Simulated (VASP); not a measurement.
# ZrGe2Pd3: single point with PBE

Crystal: ZrGe2Pd3.

```
Zr Ge Pd
1.0
     4.35240    0.00000    0.00000
    -2.17620    3.76929    0.00000
     0.00000    0.00000    6.02976
Zr Ge Pd
1 2 3
Direct
  0.00000 0.00000 0.00000
  0.33333 0.66667 0.74753
  0.66667 0.33333 0.25247
  0.33333 0.66667 0.29530
  0.66667 0.33333 0.70470
  0.00000 0.00000 0.50000
```

```yaml
Program: VASP 6.6.1
Task: single point
Functional: PBE
Potentials_or_basis: VASP PAW PBE potentials, release 64 (Zr_sv, Ge_d, Pd)
Cutoff: 500 eV
k_mesh: 12 × 12 × 6
Occupations: gaussian, width 0.1 eV
Spin: no spin polarisation
```

* Pressure: 0.1 GPa
* Largest force: 0.003 eV/Å
* Band gap on the k mesh: zero (bands 35 and 36 overlap by 1.99 eV)

Forces on the atoms (eV/Å):
```
Zr   0.000  0.000  0.000
Ge   0.000  0.000  0.003
Ge   0.000  0.000 -0.003
Pd   0.000  0.000  0.003
Pd   0.000  0.000 -0.003
Pd   0.000  0.000  0.000
```

Levels at points of the mesh, in eV from the Fermi level:
```
           k point  band 31  band 32  band 33  band 34  band 35  band 36  band 37  band 38  band 39  band 40
(0.00, 0.00, 0.00)    -1.83    -1.83     0.20     0.20     1.44     1.44     1.62     2.25     2.35     2.93
(0.50, 0.00, 0.00)    -2.07    -1.91    -1.64    -1.45    -0.99    -0.54     0.27     1.79     1.83     2.10
(0.00, 0.00, 0.50)    -1.83    -0.97    -0.23    -0.23     0.08     1.16     1.16     1.34     3.05     3.05
(0.50, 0.00, 0.50)    -2.29    -2.00    -1.87    -1.44    -0.19     0.34     1.42     1.63     1.73     2.82
```

Wall time 7.2 min on 1 thread of Oxide Virtual Turin-like Processor (shared host), peak memory 0.44 GiB.
